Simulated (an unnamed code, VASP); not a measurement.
## Two plane-wave programs on CaHf3O2

```
Ca Hf O
1.0
     6.35641    0.00000    0.00000
    -3.17820    5.50481    0.00000
     0.00000    0.00000    2.89440
Ca Hf O
1 3 2
Direct
  0.00000 0.00000 0.00000
  0.50000 0.00000 0.50000
  0.50000 0.50000 0.50000
  0.00000 0.50000 0.50000
  0.33333 0.66667 0.00000
  0.66667 0.33333 0.00000
```

Change from the starting cell: species swapped into the GdCo3B2 type (P6/mmm, No. 191).

Alike in both runs: functional PBE; k mesh 6 × 6 × 6; occupations gaussian, width 0.1 eV; no spin polarisation.

The unnamed code relaxed the structure, and its values are those at the end. VASP's run is a single point on that final structure, the one shown.

|  | VASP | unnamed code |
| --- | --- | --- |
| version | VASP 6.6.1 | unnamed code |
| potentials or method | VASP PAW PBE potentials, release 64 (Ca_sv, Hf_pv, O) | scalar-relativistic, plane waves, PAW |
| plane-wave cutoff (eV) | 520 | 420 |
| valence electrons in the cell | 52 | 100 |

The unnamed code gave:

| Item | Value |
| --- | --- |
| gap on the k mesh at the Fermi level (eV) | none |
| pressure (GPa) | 0.0 |

**Question.** What did VASP give for the same quantities?

**Answer.** gap on the k mesh at the Fermi level (eV): none; pressure (GPa): -1.1.

A gap of «none» marks a metal or a gap that the smearing closes. VASP's potentials hold 52 valence electrons a cell and the unnamed code's 100, so a difference there can come from the potentials and not from the codes.

The k mesh is coarse, so the values compare programs but aren't converged. Spin-orbit coupling is off throughout.

How long it took:

- unnamed code: 266 s of wall time on 1 thread of an Intel Xeon at 2.5 GHz (Skylake/Cascade Lake), started by `dft run input.yaml --threads 1 --pin off --max-ram 2560MiB --backend cpu --events-out ev --progress --plain --runs-dir out`.

Each run was timed once on a shared host, so it is rough. The unnamed code's time covers its whole relaxation, of 11 steps. The unnamed code was a development build.
